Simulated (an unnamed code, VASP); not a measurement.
## Zr5F: VASP beside the unnamed code

```xyz
6
Lattice="3.1959 0.0000 0.0000 -1.5979 2.7677 0.0000 0.0000 0.0000 13.9360" Properties=species:S:1:pos:R:3 pbc="T T T"
Zr    1.5979    0.9226   12.1387
Zr    0.0000    1.8451    9.6090
Zr    1.5979    0.9226    6.9680
Zr    0.0000    1.8451    4.3269
Zr    1.5979    0.9226    1.7973
F     0.0000    1.8451    0.0000
```

Alike in both runs: task single point; functional PBE; k mesh 12 × 12 × 4; occupations gaussian, width 0.1 eV; no spin polarisation.

|  | VASP | unnamed code |
| --- | --- | --- |
| version | VASP 6.6.1 | unnamed code |
| potentials or method | VASP PAW PBE potentials, release 64 (Zr_sv, F) | scalar-relativistic, plane waves, PAW |
| plane-wave cutoff (eV) | 600 | 420 |
| valence electrons in the cell | 67 | 67 |

|  | VASP | unnamed code | unnamed code less VASP |
| --- | --- | --- | --- |
| gap on the k mesh at the Fermi level (eV) | none | none | - |
| pressure (GPa) | 0.0 | 0.0 | +0.02 |

A gap of «none» marks a metal or a gap that the smearing closes.

How long it took:

|  | VASP | unnamed code |
| --- | --- | --- |
| wall time | not given | 120 s |
| run on | 1 core | 1 thread |
| processor | Intel Xeon 6975P-C (Granite Rapids) | Intel Xeon at 2.7 GHz |
| launch command | `mpirun -np 1 vasp_std > vasp.out` | `dft run input.yaml --threads 1 --pin off --max-ram 2560MiB --backend cpu --events-out ev --progress --plain --runs-dir out` |

Each run was timed once on a host shared with other jobs, which can slow it. A run may also have computed things that aren't shown. The unnamed code was a development build. These times show the scale of the cost.
